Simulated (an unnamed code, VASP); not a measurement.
MgS: VASP beside the unnamed code

```
Mg S
1.0
     0.00000    2.60246    2.60246
     2.60246    0.00000    2.60246
     2.60246    2.60246    0.00000
Mg S
1 1
Direct
  0.00000 0.00000 0.00000
  0.50000 0.50000 0.50000
```

Alike in both runs: task single point; functional PBE0; k mesh 8 × 8 × 8; occupations fermi-dirac, width 0.02 eV; no spin polarisation.

|  | VASP | unnamed code |
| --- | --- | --- |
| version | VASP 6.6.1 | unnamed code |
| potentials or method | VASP PAW PBE potentials, release 64 (Mg, S) | PAW plane waves |
| plane-wave cutoff (eV) | 520 | 420 |
| valence electrons in the cell | 8 | 16 |

|  | VASP | unnamed code | unnamed code less VASP |
| --- | --- | --- | --- |
| gap on the k mesh at the Fermi level (eV) | 4.48 | 4.52 | +0.047 |
| pressure (GPa) | -0.8 | -0.5 | +0.35 |

VASP's potentials hold 8 valence electrons a cell and the unnamed code's 16, so a difference there can come from the potentials and not from the codes. The unnamed code's warnings: stress exchange threshold loose, stress scf threshold loose.

Time and hardware:

|  | VASP | unnamed code |
| --- | --- | --- |
| wall time | not given | 14 s |
| run on | 1 core | 2 threads |
| processor | Intel Xeon 8259CL | AMD EPYC 9R45 (Zen 5) |
| launch command | `mpirun -np 1 vasp_std > vasp.out` | `dft run input.yaml --threads 2 --pin off --max-ram 5632MiB --backend cpu --events-out ev --progress --plain --runs-dir out` |

Each run was timed once on a shared host, so it is rough. A time includes anything else that the run computed. The unnamed code was a development build.
